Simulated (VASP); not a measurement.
Wanted: the native input for a VASP 6.6.1 run.

* Task: G0W0 quasiparticle levels
* Functional: PBEsol
* Potentials or basis: VASP PAW PBE potentials, release 64 (Sn_d_GW, Se_GW)
* Cutoff: 500 eV
* k mesh: 4 × 4 × 4
* Occupations: gaussian, width 0.01 eV
* Spin: no spin polarisation
* Dipole correction: no
* GW scheme: G0W0
* GW iterations: 1
* Cutoff of the response function: 80
* Frequency points: 48
* Empty bands: 40
* Further INCAR settings: ALGO = EVGW0; EDIFF = 1e-08; NBANDS = 50

Crystal: SnSe.

```
CELL_PARAMETERS angstrom
0.00000 3.01000 3.01000
3.01000 0.00000 3.01000
3.01000 3.01000 0.00000
ATOMIC_POSITIONS crystal
Sn 0.00000 0.00000 0.00000
Se 0.50000 0.50000 0.50000
```

One way to write it, as run:

POSCAR

```
SnSe
1.0
    0.0000000000      3.0100000000      3.0100000000
    3.0100000000      0.0000000000      3.0100000000
    3.0100000000      3.0100000000      0.0000000000
Sn Se
1 1
Direct
    0.0000000000      0.0000000000      0.0000000000
    0.5000000000      0.5000000000      0.5000000000
```

INCAR.step1

```
SYSTEM = SnSe
PREC = Accurate
ENCUT = 500
EDIFF = 1E-8
ISMEAR = 0
SIGMA = 0.01
LREAL = .False.
LASPH = .True.
NELM = 60
ALGO = Normal
LWAVE = .True.
LCHARG = .False.
GGA = PS
```

INCAR.step2

```
SYSTEM = SnSe
PREC = Accurate
ENCUT = 500
EDIFF = 1E-8
ISMEAR = 0
SIGMA = 0.01
LREAL = .False.
LASPH = .True.
NELM = 1
ALGO = Exact
LWAVE = .True.
LCHARG = .False.
GGA = PS
NBANDS = 50
LOPTICS = .True.
ISTART = 1
```

INCAR.step3

```
SYSTEM = SnSe
PREC = Accurate
ENCUT = 500
EDIFF = 1E-8
ISMEAR = 0
SIGMA = 0.01
LREAL = .False.
LASPH = .True.
ALGO = EVGW0
LWAVE = .False.
LCHARG = .False.
GGA = PS
NELMGW = 1
NBANDS = 50
ENCUTGW = 80.0
NOMEGA = 48
PRECFOCK = Fast
ISTART = 1
NBANDSGW = 18
```

KPOINTS

```
regular mesh
0
Gamma
  4 4 4
  0 0 0
```

Potentials or basis: VASP PAW PBE potentials, release 64 (Sn_d_GW, Se_GW).

Launch:

```console
$ cat potpaw_PBE.64/Sn_d_GW/POTCAR potpaw_PBE.64/Se_GW/POTCAR > POTCAR
$ cp INCAR.step1 INCAR
$ mpirun -np 1 vasp_std > vasp.out
$ cp INCAR.step2 INCAR
$ mpirun -np 1 vasp_std > vasp.out
$ cp INCAR.step3 INCAR
$ mpirun -np 1 vasp_std > vasp.out
```

Results of the run:

```yaml
Quasiparticle_gap: 0.85 eV
Least_direct_quasiparticle_gap: 0.85 eV
Band_gap_of_the_starting_levels_on_the_mesh: 0.63 eV
Least_direct_gap_of_the_starting_levels_on_the_mesh: 0.63 eV
```

Caveat: the k points lie up to 0.45 Å⁻¹ apart; bands, screening cutoff and mesh are small and nothing is extrapolated, so the quasiparticle values aren't converged; spin-orbit coupling is left out, which moves the levels of the heavy elements.

Wall time 3.6 min on 1 thread of Intel(R) Xeon(R) Platinum 8259CL CPU @ 2.50GHz (Skylake/Cascade Lake), with other jobs on the host, peak memory 0.6 GiB.
